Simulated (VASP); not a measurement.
Pd3I: relaxation of shape and atoms at fixed volume with PBEsol

Pd3I:

```
CELL_PARAMETERS angstrom
-2.14695 2.14695 3.87591
2.14695 -2.14695 3.87591
2.14695 2.14695 -3.87591
ATOMIC_POSITIONS crystal
Pd 0.75000 0.25000 0.50000
Pd 0.25000 0.75000 0.50000
Pd 0.50000 0.50000 0.00000
I 0.00000 0.00000 0.00000
```

```
Program                : VASP 6.6.1
Task                   : relaxation of shape and atoms at fixed volume
Functional             : PBEsol
Potentials or basis    : VASP PAW PBE potentials, release 64 (Pd, I)
Cutoff                 : 500 eV
k mesh                 : 7 × 7 × 7
Occupations            : fermi-dirac, width 0.05 eV
Spin                   : no spin polarisation
Dipole correction      : no
Further INCAR settings : ALGO = Normal; EDIFF = 1e-07; IBRION = 2; EDIFFG = -0.005; NSW = 80; ISIF = 4
```

The energy gained by relaxing is 0.4 meV/atom. The ionic steps are 6, the pressure after relaxing is -7.3 GPa and the band gap on the k mesh is zero (an odd number of electrons rules out a gap without spin polarisation).

Step by step:
| step | energy change (eV) | largest force (eV/Å) | pressure (GPa) | volume (Å³) |
| --- | --- | --- | --- | --- |
| 1 | 0.0000 | 0.0000 | -7.33 | 71.46 |
| 2 | -0.0002 | 0.0000 | -7.32 | 71.46 |
| 3 | -0.0009 | 0.0000 | -7.30 | 71.46 |
| 4 | -0.0016 | 0.0000 | -7.27 | 71.46 |
| 5 | -0.0009 | 0.0000 | -7.19 | 71.46 |
| 6 | -0.0017 | 0.0000 | -7.25 | 71.46 |

Final structure:
```
Pd I
1.0
    -2.16738    2.16738    3.80317
     2.16738   -2.16738    3.80317
     2.16738    2.16738   -3.80317
Pd I
3 1
Direct
  0.75000 0.25000 0.50000
  0.25000 0.75000 0.50000
  0.50000 0.50000 0.00000
  0.00000 0.00000 0.00000
```

Levels at points of the mesh, in eV from the Fermi level:
| k point | band 16 | band 17 | band 18 | band 19 | band 20 | band 21 | band 22 |
| --- | --- | --- | --- | --- | --- | --- | --- |
| (0.00, 0.00, 0.00) | -1.15 | -0.84 | -0.46 | 0.06 | 0.06 | 4.77 | 4.77 |

Run time: 5.2 min on 1 thread of Intel Xeon 8481C, on a shared host, peak memory 0.24 GiB.

Caveat: the PAW data sets were made with another functional, which shifts forces and pressure a little; spin-orbit coupling is left out, which moves the levels of the heavy elements.
